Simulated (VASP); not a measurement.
# WS2 (v_r1.a) in VASP: single point with PBEsol+D4

Aim: the single point of WS2 (v_r1.a) with PBEsol+D4.

All numbers are computed with VASP 6.6.1; they aren't measurements. Logs are shortened: lines on timing, memory, paths and dates and some standing lists are left out, and cuts for length are marked.

## (1) The cell of the first run

The cell holds a slab with vacuum, 3 atoms: a = 3.158 Å, b = 3.158 Å, c = 24.540 Å, α = 90.00°, β = 90.00°, γ = 120.00°.

## (2) Single point, PBEsol+D4

Contents of INCAR:

```
PREC     = Accurate       # precision mode
ENCUT    = 400            # plane-wave cutoff, eV
EDIFF    = 1E-6           # SCF threshold, eV
ISMEAR   = 0              # smearing method
SIGMA    = 0.04           # smearing width, eV
LREAL    = F              # projectors in reciprocal space
LASPH    = T              # aspherical terms in the spheres
NELM     = 120            # most SCF steps
ALGO     = Normal         # electronic algorithm
ISIF     = 2              # what is computed and relaxed
LWAVE    = F              # write WAVECAR
LCHARG   = T              # write CHGCAR
LDIPOL   = T            
IDIPOL   = 3            
DIPOL    = 0.5 0.5 0.378
GGA      = PS             # functional
IVDW     = 13             # dispersion correction
LELF     = T              # ELF
LVHAR    = T            
LVACPOTAV= T            
NBANDS   = 20             # bands
GGA_COMPAT= F            
NELMDL   = -8
```

Contents of KPOINTS:

```
Automatic mesh
0
Gamma
  12 12 1
```

Contents of POSCAR:

```
WS2
1.0
    3.1580815252      0.0000000000      0.0000000000
   -1.5790407626      2.7349788280      0.0000000000
    0.0000000000      0.0000000000     24.5400000000
S W
2 1
Direct
    0.6666666667      0.3333333333      0.3141712121
    0.6666666667      0.3333333333      0.4412907391
    0.3333333333      0.6666666667      0.3777320406
```

Potentials or basis: VASP PAW PBE potentials, release 64 (S, W_sv).

Started as:

```bash
cat potpaw_PBE.64/S/POTCAR potpaw_PBE.64/W_sv/POTCAR > POTCAR
mpirun -np 1 vasp_std > vasp.out
```

OUTCAR:

```text
PREC = Accurate
   ENCUT = 400
   EDIFF = 1E-6
   ISMEAR = 0
   LREAL = F
   LASPH = T
   NELM = 120
   ISIF = 2
   GGA = PS
   IVDW = 13
   NELMDL = -8

 ion  position               nearest neighbor table
   1  0.667  0.333  0.314-   3 2.40   3 2.40   3 2.40
   2  0.667  0.333  0.441-   3 2.40   3 2.40   3 2.40
   3  0.333  0.667  0.378-   2 2.40   2 2.40   2 2.40   1 2.40   1 2.40   1 2.40

  LATTYP: Found a hexagonal cell.
 ALAT       =     3.1580815252
 C/A-ratio  =     7.7705403753

  Lattice vectors:

 A1 = (   3.1580815252,   0.0000000000,   0.0000000000)
 A2 = (  -1.5790407626,   2.7349788280,   0.0000000000)
 A3 = (   0.0000000000,   0.0000000000,  24.5400000000)

Analysis of symmetry for initial positions (statically):
=====================================================================
 Subroutine PRICEL returns:
 Original cell was already a primitive cell.

 Routine SETGRP: Setting up the symmetry group for a
 hexagonal supercell.

 Subroutine GETGRP returns: Found 12 space group operations
 (whereof  6 operations were pure point group operations)
 out of a pool of 24 trial point group operations.

The static configuration has the point symmetry C_3v.
 The point group associated with its full space group is D_3h.

Analysis of symmetry for dynamics (positions and initial velocities):
=====================================================================
 Subroutine PRICEL returns:
 Original cell was already a primitive cell.

 Routine SETGRP: Setting up the symmetry group for a
 hexagonal supercell.

 Subroutine GETGRP returns: Found 12 space group operations
 (whereof  6 operations were pure point group operations)
 out of a pool of 24 trial point group operations.

The dynamic configuration has the point symmetry C_3v.
 The point group associated with its full space group is D_3h.

 Subroutine INISYM returns: Found 12 space group operations
 (whereof  6 operations are pure point group operations),
 and found     1 'primitive' translations

----------------------------------------------------------------------------------------

                                     Primitive cell

  volume of cell :     211.9590

  direct lattice vectors                    reciprocal lattice vectors
     3.158081525  0.000000000  0.000000000     0.316647937  0.182816772  0.000000000
    -1.579040763  2.734978828  0.000000000     0.000000000  0.365633543  0.000000000
     0.000000000  0.000000000 24.540000000     0.000000000  0.000000000  0.040749796

  length of vectors
     3.158081525  3.158081525 24.540000000     0.365633543  0.365633543  0.040749796

  position of ions in fractional coordinates (direct lattice)
     0.666666667  0.333333333  0.314171212
     0.666666667  0.333333333  0.441290739
     0.333333333  0.666666667  0.377732041

  ion indices of the primitive-cell ions
   primitive index   ion index
                 1           1
                 2           2
                 3           3

----------------------------------------------------------------------------------------

 KPOINTS: Automatic mesh

Automatic generation of k-mesh.
 Grid dimensions read from file:
 generate k-points for:   12   12    1

 Generating k-lattice:

  Cartesian coordinates                     Fractional coordinates (reciprocal lattice)
     0.026387328  0.015234731  0.000000000     0.083333333  0.000000000  0.000000000
     0.000000000  0.030469462  0.000000000     0.000000000  0.083333333  0.000000000
     0.000000000  0.000000000  0.040749796     0.000000000  0.000000000  1.000000000

  Length of vectors
     0.030469462  0.030469462  0.040749796

  Shift w.r.t. Gamma in fractional coordinates (k-lattice)
     0.000000000  0.000000000  0.000000000

 Subroutine IBZKPT returns following result:
 ===========================================

 Found     19 irreducible k-points:

 Following reciprocal coordinates:
            Coordinates               Weight
  0.000000  0.000000  0.000000      1.000000
  0.083333  0.000000  0.000000      6.000000
  0.166667 -0.000000  0.000000      6.000000
  0.250000  0.000000  0.000000      6.000000
  0.333333 -0.000000  0.000000      6.000000
  0.416667 -0.000000  0.000000      6.000000
[... 11 lines left out ...]
  0.333333  0.250000  0.000000     12.000000
  0.333333  0.333333  0.000000      2.000000
   k-points           NKPTS =     19   k-points in BZ     NKDIM =     19   number of bands    NBANDS=     20
   number of dos      NEDOS =    301   number of ions     NIONS =      3
   total plane-waves  NPLWV =  92160
   dimension x,y,z NGX =    24 NGY =   24 NGZ =  160
   dimension x,y,z NGXF=    48 NGYF=   48 NGZF=  320
   ions per type =               2   1
   NGX,Y,Z   is equivalent  to a cutoff of  12.63, 12.63, 10.84 a.u.
   NGXF,Y,Z  is equivalent  to a cutoff of  25.27, 25.27, 21.68 a.u.
 SYSTEM =  unknown system
   PREC   = accura    normal or accurate (medium, high low for compatibility)
   ISTART =      0    job   : 0-new  1-cont  2-samecut
   ICHARG =      2    charge: 1-file 2-atom 10-const
   ISPIN  =      1    spin polarized calculation?
   LNONCOLLINEAR =      F non collinear calculations
   LSORBIT =      F    spin-orbit coupling
   LASPH  =      T    aspherical Exc in radial PAW
   ENCUT  =  400.0 eV  29.40 Ry    5.42 a.u.   5.15  5.15 40.02*2*pi/ulx,y,z
   NELM   =    120;   NELMIN=  2; NELMDL= -8     # of ELM steps
   EDIFF  = 0.1E-05   stopping-criterion for ELM
   LREAL  =      F    real-space projection
   EDIFFG = 0.1E-04   stopping-criterion for IOM
   NSW    =      0    number of steps for IOM
   IBRION =     -1    ionic relax: 0-MD 1-quasi-New 2-CG
   NFREE  =      0    steps in history (QN), initial steepest desc. (CG)
   ISIF   =      2    stress and relaxation
   ISYM   =      2    0-nonsym 1-usesym 2-fastsym
   POTIM  = 0.5000    time-step for ionic-motion
   TEBEG  =    0.0;   TEEND  =   0.0 temperature during run
   PSTRESS=    0.0 pullay stress
   NELECT =      26.0000    total number of electrons
   NUPDOWN=      -1.0000    fix difference up-down
   EMIN   =  10.00;   EMAX   =-10.00  energy-range for DOS
   EFERMI =   0.00;   METHOD = LEGACY
   ISMEAR =     0;   SIGMA  =   0.04  broadening in eV -4-tet -1-fermi 0-gaus
   EFERMI_NEDOS =   21; number of points for ismear=-14 and -15
   IALGO  =     38    algorithm
   IMIX   =      4    mixing-type and parameters
     AMIX     =   0.40;   BMIX     =  1.00
     AMIX_MAG =   1.60;   BMIX_MAG =  1.00
  volume/ion in A,a.u.               =      70.65       476.79
  Fermi-wavevector in a.u.,A,eV,Ry     =   0.813421  1.537143  9.002343  0.661654
  Thomas-Fermi vector in A             =   1.923143
   LORBIT       =      0    0 simple, 1 ext, 2 COOP (PROOUT), +10 PAW based schemes
   GGA     = PS    functional components
   LHFCALC =     F    Hartree Fock is set to
   AEXX    =    0.0000 exact exchange contribution
   IVDW    =    13    specifies the selected vdW correction
   LEPSILON=     F    determine dielectric tensor
   LRPA    =     F    only Hartree local field effects (RPA)
 non-spin polarized calculation
 Gauss-broadening in eV      SIGMA  =   0.04
  energy-cutoff  :      400.00
  volume of cell :      211.96
 maximum number of plane-waves:      3871
 NGX is ok and might be reduce to    24
   NGX = 11   NGY = 11   NGZ = 81

 dipolmoment           0.000000      0.000000     -0.000003 electrons x Angstroem

 number of electron      25.9999997 magnetization

 dipolmoment           0.000000      0.000000      0.000361 electrons x Angstroem

 Free energy of the ion-electron system (eV)
  ---------------------------------------------------
  ext. energy  EPLUGINS =         0.00000000
  ---------------------------------------------------
  free energy    TOTEN  =       -25.24618455 eV

  energy without entropy =      -25.24618455  energy(sigma->0) =      -25.24618455

 E-fermi :  -2.4180     XC(G=0):  -3.1848

 val. band max:       -2.5984631216   @ k =   0.3333   0.3333   0.0000
 cond. band min:      -0.7214840232   @ k =   0.3333   0.3333   0.0000
 fundamental gap:      1.8769790984
 Fermi energy:        -2.4180443981

 k-point     1 :       0.0000    0.0000    0.0000
  band No.  band energies     occupation
      1     -76.5106      2.00000
      2     -40.7795      2.00000
      3     -40.6002      2.00000
      4     -40.6002      2.00000
      5     -17.4585      2.00000
      6     -15.7488      2.00000
[... 12 lines left out ...]
     19       2.8500      0.00000
     20       3.0383      0.00000

 k-point     2 :       0.0833    0.0000    0.0000
  band No.  band energies     occupation
      1     -76.5093      2.00000
      2     -40.7750      2.00000
      3     -40.6254      2.00000
      4     -40.6061      2.00000
      5     -17.3389      2.00000
      6     -15.7057      2.00000
[... 12 lines left out ...]
     19       2.9899      0.00000
     20       3.3371      0.00000

 k-point     3 :       0.1667   -0.0000    0.0000
  band No.  band energies     occupation
      1     -76.5058      2.00000
      2     -40.7625      2.00000
      3     -40.6936      2.00000
      4     -40.6219      2.00000
      5     -16.9983      2.00000
      6     -15.5832      2.00000
[... 12 lines left out ...]
     19       3.3963      0.00000
     20       3.8549      0.00000

 k-point     4 :       0.2500    0.0000    0.0000
  band No.  band energies     occupation
      1     -76.5011      2.00000
      2     -40.7856      2.00000
      3     -40.7455      2.00000
      4     -40.6435      2.00000
      5     -16.4913      2.00000
      6     -15.4030      2.00000
[... 12 lines left out ...]
     19       4.0250      0.00000
     20       4.5045      0.00000

 k-point     5 :       0.3333   -0.0000    0.0000
  band No.  band energies     occupation
      1     -76.4963      2.00000
      2     -40.8760      2.00000
      3     -40.7284      2.00000
      4     -40.6650      2.00000
      5     -15.9158      2.00000
      6     -15.2045      2.00000
[... 12 lines left out ...]
     19       4.6843      0.00000
     20       4.8298      0.00000

 k-point     6 :       0.4167   -0.0000    0.0000
  band No.  band energies     occupation
      1     -76.4929      2.00000
      2     -40.9414      2.00000
      3     -40.7158      2.00000
      4     -40.6807      2.00000
      5     -15.4276      2.00000
      6     -15.0444      2.00000
[... 12 lines left out ...]
     19       4.9505      0.00000
     20       5.1349      0.00000

 k-point     7 :       0.5000    0.0000    0.0000
  band No.  band energies     occupation
      1     -76.4916      2.00000
      2     -40.9652      2.00000
      3     -40.7112      2.00000
      4     -40.6864      2.00000
      5     -15.2280      2.00000
      6     -14.9821      2.00000
[... 12 lines left out ...]
     19       5.0581      0.00000
     20       5.3798      0.00000
[... 162 lines left out ...]
 k-point    15 :       0.3333    0.1667    0.0000
  band No.  band energies     occupation
      1     -76.4916      2.00000
      2     -40.9197      2.00000
      3     -40.7337      2.00000
      4     -40.7113      2.00000
      5     -15.2527      2.00000
      6     -14.9607      2.00000
[... 12 lines left out ...]
     19       5.7271      0.00000
     20       5.9350      0.00000

 k-point    16 :       0.4167    0.1667    0.0000
  band No.  band energies     occupation
      1     -76.4905      2.00000
      2     -40.9355      2.00000
      3     -40.7437      2.00000
      4     -40.7073      2.00000
      5     -15.0769      2.00000
      6     -14.9001      2.00000
[... 12 lines left out ...]
     19       6.1110      0.00000
     20       6.7042      0.00000

 k-point    17 :       0.2500    0.2500    0.0000
  band No.  band energies     occupation
      1     -76.4916      2.00000
      2     -40.8982      2.00000
      3     -40.7559      2.00000
      4     -40.7113      2.00000
      5     -15.2608      2.00000
      6     -14.9535      2.00000
[... 12 lines left out ...]
     19       5.5095      0.00000
     20       5.9568      0.00000

 k-point    18 :       0.3333    0.2500    0.0000
  band No.  band energies     occupation
      1     -76.4899      2.00000
      2     -40.9025      2.00000
      3     -40.7926      2.00000
      4     -40.7050      2.00000
      5     -14.9895      2.00000
      6     -14.8496      2.00000
[... 12 lines left out ...]
     19       5.2218      0.00000
     20       6.5875      0.00000

 k-point    19 :       0.3333    0.3333    0.0000
  band No.  band energies     occupation
      1     -76.4892      2.00000
      2     -40.8737      2.00000
      3     -40.8367      2.00000
      4     -40.7027      2.00000
      5     -14.8907      2.00000
      6     -14.8050      2.00000
[... 12 lines left out ...]
     19       4.5613      0.00000
     20       6.7784      0.00000

------------------------ aborting loop because EDIFF is reached ----------------------------------------

  DFT-D4 for vdW energy calculation

  Edisp (eV):   -0.51693

  FORCE on cell =-STRESS in cart. coord.  units (eV):
  Direction    XX          YY          ZZ          XY          YZ          ZX
  --------------------------------------------------------------------------------------
  -------------------------------------------------------------------------------------
  Total      -0.81178    -0.81178     0.07729     0.00000     0.00000     0.00000
  in kB      -6.13617    -6.13617     0.58420     0.00000     0.00000     0.00000
  external pressure =       -3.90 kB  Pullay stress =        0.00 kB

 VOLUME and BASIS-vectors are now :
 -----------------------------------------------------------------------------
  energy-cutoff  :      400.00
  volume of cell :      211.96
      direct lattice vectors                 reciprocal lattice vectors
     3.158081525  0.000000000  0.000000000     0.316647937  0.182816772  0.000000000
    -1.579040763  2.734978828  0.000000000     0.000000000  0.365633543  0.000000000
     0.000000000  0.000000000 24.540000000     0.000000000  0.000000000  0.040749796

 POSITION                                       TOTAL-FORCE (eV/Angst)
 -----------------------------------------------------------------------------------
      1.57904      0.91166      7.70976        -0.000000      0.000000     -0.030571
      1.57904      0.91166     10.82927        -0.000000     -0.000000      0.030571
     -0.00000      1.82332      9.26954         0.000000     -0.000000     -0.000000
 -----------------------------------------------------------------------------------
    total drift:                               -0.000000      0.000000      0.053029

  FREE ENERGIE OF THE ION-ELECTRON SYSTEM (eV)
  ---------------------------------------------------
  free  energy   TOTEN  =       -25.7631156508 eV

  energy  without entropy=      -25.7631156508  energy(sigma->0) =      -25.76311565

 vacuum level on the upper side and lower side of the slab         3.134         3.127
```

It took 2.2 min on 1 thread of Intel Xeon 8259CL, shared host; peak memory 0.3 GiB.

What came out:

```
Free energy                : -25.7631 eV
Largest force              : 0.031 eV/Å
Band gap on the k mesh     : 1.88 eV, direct
Dispersion energy per atom : -0.172 eV
```

Forces on the atoms (eV/Å):
```
S    0.000  0.000 -0.031
S    0.000  0.000  0.031
W    0.000  0.000  0.000
```

Caveat: the PAW data sets were made with another functional, which shifts forces and pressure a little; spin-orbit coupling is left out, which moves the levels of the heavy elements.
